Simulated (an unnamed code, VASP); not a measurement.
One calculation of CdO, two programs

```xyz
2
Lattice="0.0000 2.3763 2.3763 2.3763 0.0000 2.3763 2.3763 2.3763 0.0000" Properties=species:S:1:pos:R:3 pbc="T T T"
Cd    0.0000    0.0000    0.0000
O     2.3763    2.3763    2.3763
```

Alike in both runs: task single point; functional r2SCAN; k mesh 8 × 8 × 8; occupations fermi-dirac, width 0.02 eV; no spin polarisation.

```csv
,VASP,unnamed code
version,VASP 6.6.1,unnamed code
potentials or method,"VASP PAW PBE potentials, release 64 (Cd_sv_GW, O)","plane waves, PAW"
plane-wave cutoff (eV),770,500
valence electrons in the cell,26,26
```

```tsv
	VASP	unnamed code	unnamed code less VASP
pressure (GPa)	-4.4	-4.1	+0.37
```

VASP's potentials were made for PBE, not for r2SCAN.

Cost of the runs:

- unnamed code: 1.3 s of wall time on 2 threads of an Arm Neoverse V2, started by `dft run input.yaml --threads 2 --pin off --max-ram 3686MiB --backend cpu --events-out ev --progress --plain --runs-dir out`.

Each time is that of a single run on a host shared with other jobs, which can slow it. A time includes anything else that the run computed. The unnamed code was a development build.
